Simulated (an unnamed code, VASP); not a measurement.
# Ta2N: VASP beside the unnamed code

INCAR

```
SYSTEM = Ta2N
PREC = Accurate
ENCUT = 520
EDIFF = 1E-6
ISMEAR = 0
SIGMA = 0.15
LREAL = .False.
LASPH = .True.
NELM = 60
ALGO = Normal
ISIF = 2
LWAVE = .False.
LCHARG = .False.
GGA = PE
NBANDS = 50
```

File KPOINTS:

```
Automatic mesh
0
Gamma
  9 9 8
  0 0 0
```

File POSCAR:

```
Ta2N
1.0
    5.1794057167      0.0000000000      0.0000000000
   -2.5897028583      4.4854969272      0.0000000000
    0.0000000000      0.0000000000      5.2166974379
Ta N
6 3
Direct
    0.7141172560      0.7141172560      0.7528547364
    0.0000000000      0.2858827440      0.7528547364
    0.2858827440      0.0000000000      0.7528547364
    0.2858827440      0.2858827440      0.2471452636
    0.0000000000      0.7141172560      0.2471452636
    0.7141172560      0.0000000000      0.2471452636
    0.6666666667      0.3333333333      0.5000000000
    0.3333333333      0.6666666667      0.5000000000
    0.0000000000      0.0000000000      0.0000000000
```

Input for the unnamed code:

```yaml
crystal:
  lattice:
    - [5.1794057167, 0.0, 0.0]
    - [-2.5897028583, 4.4854969272, 0.0]
    - [0.0, 0.0, 5.2166974379]
  atoms:
    - { symbol: Ta, position: [0.714117256, 0.714117256, 0.7528547364] }
    - { symbol: Ta, position: [0.0, 0.285882744, 0.7528547364] }
    - { symbol: Ta, position: [0.285882744, 0.0, 0.7528547364] }
    - { symbol: Ta, position: [0.285882744, 0.285882744, 0.2471452636] }
    - { symbol: Ta, position: [0.0, 0.714117256, 0.2471452636] }
    - { symbol: Ta, position: [0.714117256, 0.0, 0.2471452636] }
    - { symbol: "N", position: [0.6666666667, 0.3333333333, 0.5] }
    - { symbol: "N", position: [0.3333333333, 0.6666666667, 0.5] }
    - { symbol: "N", position: [0.0, 0.0, 0.0] }
basis:
  ecutwfc: 520.0
kpoints:
  mp_grid: { grid: [9, 9, 8] }
hamiltonian:
  xc: pbe
  pseudopotentials: { kind: paw, paw: { folder: soft_1 } }
scf:
  occupations: { method: gaussian, width: 0.15 }
output:
  forces: true
  stress: true
  eigenvalues: true
```

Alike in both runs: task single point; functional PBE; k mesh 9 × 9 × 8; occupations gaussian, width 0.15 eV; no spin polarisation.

|  | VASP | unnamed code |
| --- | --- | --- |
| version | VASP 6.6.1 | unnamed code |
| potentials or method | VASP PAW PBE potentials, release 64 (Ta_pv, N) | scalar-relativistic, plane waves, PAW |
| plane-wave cutoff (eV) | 520 | 520 |
| valence electrons in the cell | 81 | 93 |

VASP gave:

```
gap on the k mesh at the Fermi level (eV)                     : none
pressure (GPa)                                                : 24.5
traceless stress, the component that is largest in VASP (GPa) : -17.28
rms of the force components (eV/Å)                            : 4.464
```

Which values does the unnamed code return?

gap on the k mesh at the Fermi level (eV): none; pressure (GPa): 23.8; traceless stress, the component that is largest in VASP (GPa): -17.30; rms of the force components (eV/Å): 4.440.

Atom by atom the forces differ by 0.024 eV/Å (rms over components). A gap of «none» marks a metal or a gap that the smearing closes. VASP's potentials hold 81 valence electrons a cell and the unnamed code's 93, so a difference there can come from the potentials and not from the codes.

Spin-orbit coupling is off throughout.

Time and hardware:

|  | VASP | unnamed code |
| --- | --- | --- |
| wall time | not given | 8.4 s |
| run on | 1 core | 4 threads |
| processor | AMD EPYC 9R45 (Zen 5) | AMD EPYC 7B13 (Zen 3) |
| launch command | `mpirun -np 1 vasp_std > vasp.out` | `dft run input.yaml --threads 4 --pin off --max-ram 8192MiB --backend cpu --events-out ev --progress --plain --runs-dir out` |

Each run was timed once on a shared host, so it is rough. A time includes anything else that the run computed. The unnamed code was a development build. These times show the scale of the cost.
